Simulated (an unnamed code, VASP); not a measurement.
TePb: VASP beside the unnamed code

File POSCAR:

```
TePb
1.0
    0.0000000000      3.2310000000      3.2310000000
    3.2310000000      0.0000000000      3.2310000000
    3.2310000000      3.2310000000      0.0000000000
Pb Te
1 1
Direct
    0.0000000000      0.0000000000      0.0000000000
    0.5000000000      0.5000000000      0.5000000000
```

File INCAR.step1:

```
SYSTEM = TePb
ALGO = Normal
EDIFF = 1E-5
ENCUT = 520
GGA = PE
ISIF = 2
ISMEAR = -1
LASPH = .True.
LCHARG = .False.
LREAL = .False.
LWAVE = .True.
NBANDS = 17
NELM = 80
PREC = Accurate
SIGMA = 0.05
```

INCAR.step2

```
SYSTEM = TePb
AEXX = 0.5
ALGO = Normal
EDIFF = 1E-6
ENCUT = 520
ISIF = 2
ISMEAR = -1
ISTART = 1
LASPH = .True.
LCHARG = .False.
LHFCALC = .True.
LMIXTAU = .True.
LREAL = .False.
LWAVE = .False.
METAGGA = R2SCAN
NBANDS = 17
NELM = 80
PREC = Accurate
PRECFOCK = Normal
SIGMA = 0.05
```

The input KPOINTS:

```
k-points
0
Gamma
  4 4 4
  0 0 0
```

Contents of input.yaml:

```yaml
crystal:
  lattice:
    - [0.0, 3.231, 3.231]
    - [3.231, 0.0, 3.231]
    - [3.231, 3.231, 0.0]
  atoms:
    - { symbol: Pb, position: [0.0, 0.0, 0.0] }
    - { symbol: Te, position: [0.5, 0.5, 0.5] }
hamiltonian:
  xc: r2scan50
  pseudopotentials: { kind: paw }
kpoints:
  mp_grid: { grid: [4, 4, 4] }
  band_path:
    path:
      - [[0.0, 0.0, 0.0], [0.5, 0.0, 0.5], [0.5, 0.25, 0.75], [0.375, 0.375, 0.75], [0.0, 0.0, 0.0], [0.5, 0.5, 0.5], [0.625, 0.25, 0.625], [0.5, 0.25, 0.75], [0.5, 0.5, 0.5], [0.375, 0.375, 0.75]]
      - [[0.625, 0.25, 0.625], [0.5, 0.0, 0.5]]
    npoints: 4
scf:
  occupations: { method: fermi_dirac, width: 0.05 }
  n_extra_bands: 6
output:
  forces: true
  stress: true
  eigenvalues: true
  fatbands: false
  write_density: true
  write_potential: true
  elf: true
  volumetric_format: npy
```

Alike in both runs: functional r2SCAN50; k mesh 4 × 4 × 4; occupations fermi-dirac, width 0.05 eV; no spin polarisation.

|  | VASP | unnamed code |
| --- | --- | --- |
| version | VASP 6.6.1 | unnamed code |
| potentials or method | VASP PAW PBE potentials, release 64 (Pb_d, Te) | unnamed-code PAW |
| plane-wave cutoff (eV) | 520 | 500 |
| valence electrons in the cell | 20 | 30 |
| task | single point | band structure |

```tsv
	VASP	unnamed code	unnamed code less VASP
gap on the k mesh at the Fermi level (eV)	2.88	2.86	-0.025
least direct gap on the mesh (eV)	2.88	2.86	-0.025
pressure (GPa)	-0.1	0.6	+0.72
```

VASP's potentials were made for PBE, not for r2SCAN50. The functional is the same, so the differences come from potentials, cutoffs and numerics. VASP's potentials hold 20 valence electrons a cell and the unnamed code's 30, so a difference there can come from the potentials and not from the codes.

The k mesh is coarse, so the values compare programs but aren't converged. Spin-orbit coupling is off throughout.

Time and hardware:

- unnamed code: 185 s of wall time on 2 threads of an Arm Neoverse V2, started by `dft run input.yaml --threads 2 --pin off --max-ram 5632MiB --backend cpu --events-out ev --progress --plain --runs-dir out`.

Each run was timed once on a shared host, so it is rough. A run may also have computed things that aren't shown. The unnamed code was a development build.
